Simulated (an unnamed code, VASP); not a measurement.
Ru2Pt in VASP and in the unnamed code

Contents of INCAR:

```
SYSTEM = Ru2Pt
PREC = Accurate
ENCUT = 500
EDIFF = 1E-7
ISMEAR = -1
SIGMA = 0.15
LREAL = .FALSE.
LASPH = .TRUE.
NELM = 120
ALGO = Normal
ISIF = 3
LWAVE = .FALSE.
LCHARG = .FALSE.
GGA = PE
IBRION = 2
NSW = 80
EDIFFG = -0.001
GGA_COMPAT = .FALSE.
NELMIN = 4
```

KPOINTS

```
regular mesh
0
G
  18 18 8
  0 0 0
```

File POSCAR:

```
Ru2Pt
1.0
    2.7271040655      0.0000000000      0.0000000000
   -1.3635520328      2.3617413995      0.0000000000
    0.0000000000      0.0000000000      6.7269634084
Ru Pt
2 1
Direct
    0.3333333333      0.6666666667      0.3471691529
    0.6666666667      0.3333333333      0.6528308471
    0.0000000000      0.0000000000      0.0000000000
```

Input for the unnamed code:

```yaml
crystal:
  lattice:
    - [2.7271040655, 0.0, 0.0]
    - [-1.3635520328, 2.3617413995, 0.0]
    - [0.0, 0.0, 6.7269634084]
  atoms:
    - { symbol: Ru, position: [0.3333333333, 0.6666666667, 0.3471691529] }
    - { symbol: Ru, position: [0.6666666667, 0.3333333333, 0.6528308471] }
    - { symbol: Pt, position: [0.0, 0.0, 0.0] }
basis:
  ecutwfc: 420
kpoints:
  mp_grid: { grid: [18, 18, 8] }
hamiltonian:
  xc: pbe
scf:
  occupations: { method: fermi_dirac, width: 0.15 }
output:
  forces: true
  stress: true
  eigenvalues: true
  write_density: true
  write_potential: true
  elf: true
  volumetric_format: npy
relax:
  adjacent_minimum: "off"
  f_tol: 0.001
  max_steps: 60
  cell: { stress_tol: 0.01 }
```

Alike in both runs: task relaxation of cell and atoms; functional PBE; k mesh 18 × 18 × 8; occupations fermi-dirac, width 0.15 eV; no spin polarisation.

|  | VASP | unnamed code |
| --- | --- | --- |
| version | VASP 6.6.1 | unnamed code |
| potentials or method | VASP PAW PBE potentials, release 64 (Ru_pv, Pt) | scalar-relativistic, plane waves, PAW |
| plane-wave cutoff (eV) | 500 | 420 |
| valence electrons in the cell | 38 | 50 |

```tsv
	VASP	unnamed code	unnamed code less VASP
gap on the k mesh at the Fermi level, each at its own relaxed structure (eV)	none	none	-
relaxed volume (Å³/atom)	14.46	14.47	+0.013
relaxed length of the cell vector where the two differ most in proportion (Å)	2.728	2.729	+0.0009
```

A gap of «none» marks a metal or a gap that the smearing closes. VASP's potentials hold 38 valence electrons a cell and the unnamed code's 50, so a difference there can come from the potentials and not from the codes.

Spin-orbit coupling is off throughout.

Time and hardware:

- unnamed code: 84 s of wall time on 1 thread of an Intel Xeon Platinum 8488C (Sapphire Rapids), started by `dft run input.yaml --threads 1 --pin off --max-ram 2560MiB --backend cpu --events-out ev --progress --plain --runs-dir out`.

Each run was timed once on a host shared with other jobs, which can slow it. The unnamed code's time covers its whole relaxation, of 6 steps. The unnamed code was a development build. These times show the scale of the cost.
